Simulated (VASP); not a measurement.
# BaHgI4 (P-6m2) in VASP: a series of runs

BaHgI4 is run at these levels: PBE; tasks: single point, relaxation of cell and atoms.

Program: VASP 6.6.1. These are calculated values, not measurements. Logs are shortened: lines on timing, memory, paths and dates and some standing lists are left out, and cuts for length are marked.

### Step 1. The cell of the first run

It takes space group P-6m2 (No. 187, hexagonal). Conventional cell: a = 6.929 Å, b = 6.929 Å, c = 6.231 Å, α = 90.00°, β = 90.00°, γ = 120.00°. Within 4.1 Å of Ba (site symmetry -6m2) lie 2 I at 3.12 Å and 3 Hg at 4.00 Å. Hg (site symmetry -6m2) has 2 I at 3.12 Å and 3 Ba at 4.00 Å within 4.1 Å. I (site symmetry -6m2) has 2 Ba at 3.12 Å and 3 I at 4.00 Å within 4.1 Å. I (site symmetry 3m) has 2 I at 3.11 to 3.12 Å within 4.1 Å. Within 4.1 Å of I (site symmetry -6m2) lie 2 Hg at 3.12 Å and 3 I at 4.00 Å.

The cell was generated, and may not be a known phase.

### Step 2. Single point, PBE

INCAR

```
ALGO     = Normal         # electronic algorithm
EDIFF    = 1E-6           # SCF threshold, eV
ENCUT    = 500            # plane-wave cutoff, eV
GGA      = PE             # functional
GGA_COMPAT= F            
ISIF     = 2              # what is computed and relaxed
ISMEAR   = 0              # smearing method
LASPH    = T              # aspherical terms in the spheres
LCHARG   = F              # write CHGCAR
LREAL    = F              # projectors in reciprocal space
LWAVE    = F              # write WAVECAR
NBANDS   = 34             # bands
NELM     = 120            # most SCF steps
PREC     = Accurate       # precision mode
SIGMA    = 0.15           # smearing width, eV
```

KPOINTS

```
k-points
0
Gamma
  2 2 2
```

POSCAR

```
BaHgI4
1.0
    6.9287627525      0.0000000000      0.0000000000
   -3.4643813763      6.0004845605      0.0000000000
    0.0000000000      0.0000000000      6.2312619626
Ba Hg I
1 1 4
Direct
    0.3333333333      0.6666666667      0.5000000000
    0.6666666667      0.3333333333      0.5000000000
    0.3333333333      0.6666666667      0.0000000000
    0.0000000000      0.0000000000      0.7504481498
    0.0000000000      0.0000000000      0.2495518502
    0.6666666667      0.3333333333      0.0000000000
```

Potentials or basis: VASP PAW PBE potentials, release 64 (Ba_sv, Hg, I).

Run with:

```console
cat potpaw_PBE.64/Ba_sv/POTCAR potpaw_PBE.64/Hg/POTCAR potpaw_PBE.64/I/POTCAR > POTCAR
mpirun -np 1 vasp_std > vasp.out
```

OUTCAR:

```text
EDIFF = 1E-6
   ENCUT = 500
   GGA = PE
   ISIF = 2
   ISMEAR = 0
   LASPH = T
   LREAL = F
   NELM = 120
   PREC = Accurate

 ion  position               nearest neighbor table
   1  0.333  0.667  0.500-   3 3.12   3 3.12   2 4.00   2 4.00   2 4.00
   2  0.667  0.333  0.500-   6 3.12   6 3.12   1 4.00   1 4.00   1 4.00
   3  0.333  0.667  0.000-   1 3.12   1 3.12
   4  0.000  0.000  0.750-   5 3.11   5 3.12
   5  0.000  0.000  0.250-   4 3.11   4 3.12
   6  0.667  0.333  0.000-   2 3.12   2 3.12

  LATTYP: Found a hexagonal cell.
 ALAT       =     6.9287627525
 C/A-ratio  =     0.8993325627

  Lattice vectors:

 A1 = (   6.9287627525,   0.0000000000,   0.0000000000)
 A2 = (  -3.4643813763,   6.0004845605,   0.0000000000)
 A3 = (   0.0000000000,   0.0000000000,   6.2312619626)

Analysis of symmetry for initial positions (statically):
=====================================================================
 Subroutine PRICEL returns:
 Original cell was already a primitive cell.

 Routine SETGRP: Setting up the symmetry group for a
 hexagonal supercell.

 Subroutine GETGRP returns: Found 12 space group operations
 (whereof 12 operations were pure point group operations)
 out of a pool of 24 trial point group operations.

The static configuration has the point symmetry D_3h.

Analysis of symmetry for dynamics (positions and initial velocities):
=====================================================================
 Subroutine PRICEL returns:
 Original cell was already a primitive cell.

 Routine SETGRP: Setting up the symmetry group for a
 hexagonal supercell.

 Subroutine GETGRP returns: Found 12 space group operations
 (whereof 12 operations were pure point group operations)
 out of a pool of 24 trial point group operations.

The dynamic configuration has the point symmetry D_3h.

 Subroutine INISYM returns: Found 12 space group operations
 (whereof 12 operations are pure point group operations),
 and found     1 'primitive' translations

----------------------------------------------------------------------------------------

                                     Primitive cell

  volume of cell :     259.0705

  direct lattice vectors                    reciprocal lattice vectors
     6.928762752  0.000000000  0.000000000     0.144325912  0.083326604  0.000000000
    -3.464381376  6.000484561  0.000000000     0.000000000  0.166653208  0.000000000
     0.000000000  0.000000000  6.231261963     0.000000000  0.000000000  0.160481136

  length of vectors
     6.928762752  6.928762753  6.231261963     0.166653208  0.166653208  0.160481136

  position of ions in fractional coordinates (direct lattice)
     0.333333333  0.666666667  0.500000000
     0.666666667  0.333333333  0.500000000
     0.333333333  0.666666667  0.000000000
     0.000000000  0.000000000  0.750448150
     0.000000000  0.000000000  0.249551850
     0.666666667  0.333333333  0.000000000

  ion indices of the primitive-cell ions
   primitive index   ion index
                 1           1
                 2           2
                 3           3
                 4           4
                 5           5
                 6           6

----------------------------------------------------------------------------------------

 KPOINTS: k-points

Automatic generation of k-mesh.
 Grid dimensions read from file:
 generate k-points for:    2    2    2

 Generating k-lattice:

  Cartesian coordinates                     Fractional coordinates (reciprocal lattice)
     0.072162956  0.041663302  0.000000000     0.500000000  0.000000000  0.000000000
     0.000000000  0.083326604  0.000000000     0.000000000  0.500000000  0.000000000
     0.000000000  0.000000000  0.080240568     0.000000000  0.000000000  0.500000000

  Length of vectors
     0.083326604  0.083326604  0.080240568

  Shift w.r.t. Gamma in fractional coordinates (k-lattice)
     0.000000000  0.000000000  0.000000000

 Subroutine IBZKPT returns following result:
 ===========================================

 Found      4 irreducible k-points:

 Following reciprocal coordinates:
            Coordinates               Weight
  0.000000  0.000000  0.000000      1.000000
  0.500000  0.000000  0.000000      3.000000
  0.000000  0.000000  0.500000      1.000000
  0.500000  0.000000  0.500000      3.000000
   k-points           NKPTS =      4   k-points in BZ     NKDIM =      4   number of bands    NBANDS=     34
   number of dos      NEDOS =    301   number of ions     NIONS =      6
   total plane-waves  NPLWV = 139968
   dimension x,y,z NGX =    54 NGY =   54 NGZ =   48
   dimension x,y,z NGXF=   108 NGYF=  108 NGZF=   96
   ions per type =               1   1   4
   NGX,Y,Z   is equivalent  to a cutoff of  12.96, 12.96, 12.81 a.u.
   NGXF,Y,Z  is equivalent  to a cutoff of  25.91, 25.91, 25.61 a.u.
 SYSTEM =  unknown system
   PREC   = accura    normal or accurate (medium, high low for compatibility)
   ISTART =      0    job   : 0-new  1-cont  2-samecut
   ICHARG =      2    charge: 1-file 2-atom 10-const
   ISPIN  =      1    spin polarized calculation?
   LNONCOLLINEAR =      F non collinear calculations
   LSORBIT =      F    spin-orbit coupling
   LASPH  =      T    aspherical Exc in radial PAW
   ENCUT  =  500.0 eV  36.75 Ry    6.06 a.u.  12.63 12.63 11.36*2*pi/ulx,y,z
   NELM   =    120;   NELMIN=  2; NELMDL= -5     # of ELM steps
   EDIFF  = 0.1E-05   stopping-criterion for ELM
   LREAL  =      F    real-space projection
   EDIFFG = 0.1E-04   stopping-criterion for IOM
   NSW    =      0    number of steps for IOM
   IBRION =     -1    ionic relax: 0-MD 1-quasi-New 2-CG
   NFREE  =      0    steps in history (QN), initial steepest desc. (CG)
   ISIF   =      2    stress and relaxation
   ISYM   =      2    0-nonsym 1-usesym 2-fastsym
   POTIM  = 0.5000    time-step for ionic-motion
   TEBEG  =    0.0;   TEEND  =   0.0 temperature during run
   PSTRESS=    0.0 pullay stress
   NELECT =      50.0000    total number of electrons
   NUPDOWN=      -1.0000    fix difference up-down
   EMIN   =  10.00;   EMAX   =-10.00  energy-range for DOS
   EFERMI =   0.00;   METHOD = LEGACY
   ISMEAR =     0;   SIGMA  =   0.15  broadening in eV -4-tet -1-fermi 0-gaus
   EFERMI_NEDOS =   21; number of points for ismear=-14 and -15
   IALGO  =     38    algorithm
   IMIX   =      4    mixing-type and parameters
     AMIX     =   0.40;   BMIX     =  1.00
     AMIX_MAG =   1.60;   BMIX_MAG =  1.00
  volume/ion in A,a.u.               =      43.18       291.38
  Fermi-wavevector in a.u.,A,eV,Ry     =   0.946075  1.787822 12.177998  0.895058
  Thomas-Fermi vector in A             =   2.074038
   LORBIT       =      0    0 simple, 1 ext, 2 COOP (PROOUT), +10 PAW based schemes
   GGA     = PE    functional components
   LHFCALC =     F    Hartree Fock is set to
   AEXX    =    0.0000 exact exchange contribution
   IVDW    =     0    specifies the selected vdW correction
   LEPSILON=     F    determine dielectric tensor
   LRPA    =     F    only Hartree local field effects (RPA)
 non-spin polarized calculation
 Gauss-broadening in eV      SIGMA  =   0.15
  energy-cutoff  :      500.00
  volume of cell :      259.07
 maximum number of plane-waves:      6622
 NGX is ok and might be reduce to    54

 number of electron      49.9999991 magnetization

 Free energy of the ion-electron system (eV)
  ---------------------------------------------------
  ext. energy  EPLUGINS =         0.00000000
  ---------------------------------------------------
  free energy    TOTEN  =       -12.31609965 eV

  energy without entropy =      -12.31562168  energy(sigma->0) =      -12.31586067

 E-fermi :   2.3074     XC(G=0):  -8.0252

 val. band max:        1.9887936401   @ k =   0.0000   0.0000   0.5000
 cond. band min:       2.6462245029   @ k =   0.0000   0.0000   0.5000
 fundamental gap:      0.6574308627
 Fermi energy:         2.3074201636

 k-point     1 :       0.0000    0.0000    0.0000
  band No.  band energies     occupation
      1     -26.1246      2.00000
      2     -11.3490      2.00000
      3     -11.3313      2.00000
      4     -11.3313      2.00000
      5     -10.3888      2.00000
      6      -9.9015      2.00000
[... 26 lines left out ...]
     33       7.0388      0.00000
     34       7.0388      0.00000

 k-point     2 :       0.5000    0.0000    0.0000
  band No.  band energies     occupation
      1     -26.1246      2.00000
      2     -11.3505      2.00000
      3     -11.3472      2.00000
      4     -11.3318      2.00000
      5     -10.2933      2.00000
      6      -9.9328      2.00000
[... 26 lines left out ...]
     33       6.6865      0.00000
     34       7.7849      0.00000

 k-point     3 :       0.0000    0.0000    0.5000
  band No.  band energies     occupation
      1     -26.1242      2.00000
      2     -11.7152      2.00000
      3     -11.3284      2.00000
      4     -11.3284      2.00000
      5      -9.9167      2.00000
      6      -9.6472      2.00000
[... 26 lines left out ...]
     33       6.7541      0.00000
     34       6.7541      0.00000

 k-point     4 :       0.5000    0.0000    0.5000
  band No.  band energies     occupation
      1     -26.1241      2.00000
      2     -11.7071      2.00000
      3     -11.3411      2.00000
      4     -11.3288      2.00000
      5      -9.8485      2.00000
      6      -9.6267      2.00000
[... 26 lines left out ...]
     33       7.0397      0.00000
     34       7.5064      0.00000

------------------------ aborting loop because EDIFF is reached ----------------------------------------

  FORCE on cell =-STRESS in cart. coord.  units (eV):
  Direction    XX          YY          ZZ          XY          YZ          ZX
  --------------------------------------------------------------------------------------
  -------------------------------------------------------------------------------------
  Total        0.9196694      0.9196694      1.1298352     -0.0000000      0.0000000      0.0000000
  in kB        5.6875381      5.6875381      6.9872724     -0.0000000      0.0000000      0.0000000
  external PRESSURE =       6.1207828 kB  Pullay stress =       0.0000000 kB

 VOLUME and BASIS-vectors are now :
 -----------------------------------------------------------------------------
  energy-cutoff  :      500.00
  volume of cell :      259.07
      direct lattice vectors                 reciprocal lattice vectors
     6.928762752  0.000000000  0.000000000     0.144325912  0.083326604  0.000000000
    -3.464381376  6.000484561  0.000000000     0.000000000  0.166653208  0.000000000
     0.000000000  0.000000000  6.231261963     0.000000000  0.000000000  0.160481136

 POSITION                                       TOTAL-FORCE (eV/Angst)
 -----------------------------------------------------------------------------------
     -0.00000      4.00032      3.11563        -0.000000     -0.000000      0.000000
      3.46438      2.00016      3.11563        -0.000000     -0.000000      0.000000
     -0.00000      4.00032      0.00000         0.000000     -0.000000      0.000000
      0.00000      0.00000      4.67624        -0.000000     -0.000000      0.030172
      0.00000      0.00000      1.55502        -0.000000     -0.000000     -0.030172
      3.46438      2.00016      0.00000        -0.000000      0.000000      0.000000
 -----------------------------------------------------------------------------------
    total drift:                                0.000000     -0.000000      0.000000

  FREE ENERGIE OF THE ION-ELECTRON SYSTEM (eV)
  ---------------------------------------------------
  free  energy   TOTEN  =       -12.3160996540 eV

  energy  without entropy=      -12.3156216826  energy(sigma->0) =      -12.31586067
```

Wall time 58 s (1 thread of Intel Xeon 8481C, shared host); peak memory 0.38 GiB.

What came out:

- Free energy: -12.3161 eV
- Pressure: 0.6 GPa
- Largest force: 0.030 eV/Å
- Band gap on the k mesh: 0.66 eV

Forces in eV/Å, atoms in the order of the input:
```
Ba   0.000  0.000  0.000
Hg   0.000  0.000  0.000
I    0.000  0.000  0.000
I    0.000  0.000  0.030
I    0.000  0.000 -0.030
I    0.000  0.000  0.000
```

Caveat: the k points lie up to 0.52 Å⁻¹ apart; spin-orbit coupling is left out, which moves the levels of the heavy elements. A k mesh can miss the band edges.

(Part 1 of 2 ends here.)

The gap in the log of VASP goes by the Fermi energy; the results here count the filled bands.